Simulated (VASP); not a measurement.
Al3H, 4 atoms in the cell. The structure is cubic, space group Pm-3m (No. 221). The conventional cell has a = 3.876 Å, b = 3.876 Å, c = 3.876 Å, α = 90.00°, β = 90.00°, γ = 90.00°. Within 3.6 Å of Al (site symmetry 4/mmm) lie 8 Al at 2.74 Å and 4 H at 2.74 Å. Within 3.6 Å of H (site symmetry m-3m) lie 12 Al at 2.74 Å. The cell was generated, and may not be a known phase.

- Program: VASP 6.6.1
- Task: relaxation of cell and atoms
- Functional: PBE
- Potentials or basis: VASP PAW PBE potentials, release 64 (Al, H)
- Cutoff: 600 eV
- k mesh: 12 × 12 × 12
- Occupations: gaussian, width 0.1 eV
- Spin: no spin polarisation
- Dipole correction: no
- Further INCAR settings: ALGO = Normal; EDIFF = 1e-07; IBRION = 2; EDIFFG = -0.01; NSW = 100; ISIF = 3

Potentials or basis: VASP PAW PBE potentials, release 64 (Al, H).

Launch:

```console
$ cat potpaw_PBE.64/Al/POTCAR potpaw_PBE.64/H/POTCAR > POTCAR
$ mpirun -np 1 vasp_std > vasp.out
```

Hardware: 1 thread of AMD EPYC 7R13 Processor (Zen 3), with other jobs on the host.

Question: How long does it take, and how much memory?

Answer: It took 43 s on 1 thread of AMD EPYC 7R13 Processor (Zen 3), with other jobs on the host, peak memory 0.18 GiB. Counts: scf iterations 20, k points 84, ion steps 2.
